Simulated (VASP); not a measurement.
A run of VASP 6.6.1 is set up as follows.

File POSCAR:

```
Au
1.0
    0.0000000000      2.0574564283      2.0574564283
    2.0574564283      0.0000000000      2.0574564283
    2.0574564283      2.0574564283      0.0000000000
Au
1
Direct
    0.0000000000      0.0000000000      0.0000000000
```

File INCAR.step1:

```
PREC = Accurate
ENCUT = 440
ISMEAR = -1
SIGMA = 0.03
LREAL = False
LASPH = True
NELM = 120
NBANDS = 12
GGA = PE
ALGO = Normal
EDIFF = 1E-5
LWAVE = True
LCHARG = False
GGA_COMPAT = False
```

INCAR.step2

```
PREC = Accurate
ENCUT = 440
EDIFF = 1E-8
ISMEAR = -1
SIGMA = 0.03
LREAL = False
LASPH = True
NELM = 120
ALGO = Normal
ISIF = 2
LWAVE = False
LCHARG = False
METAGGA = R2SCAN
LMIXTAU = True
LEFG = True
NBANDS = 12
ISTART = 1
GGA_COMPAT = False
```

File KPOINTS:

```
regular mesh
0
Gamma
  15 15 15
```

Potentials or basis: VASP PAW PBE potentials, release 64 (Au).

Command:

```bash
$ cat potpaw_PBE.64/Au/POTCAR > POTCAR
$ cp INCAR.step1 INCAR
$ mpirun -np 1 vasp_std > vasp.out
$ cp INCAR.step2 INCAR
$ mpirun -np 1 vasp_std > vasp.out
```

Q: Predict the pressure.

A: 1.3 GPa.

Q: What does it give for the band gap on the k mesh?

A: Zero (an odd number of electrons rules out a gap without spin polarisation).

Caveat: the PAW data sets were made with another functional, which shifts forces and pressure a little; spin-orbit coupling is left out, which moves the levels of the heavy elements.

Timing: the VASP run behind this took 39 s on one MPI rank of Intel Xeon 6975P-C (Granite Rapids). The host was shared with other jobs, which can slow a run.
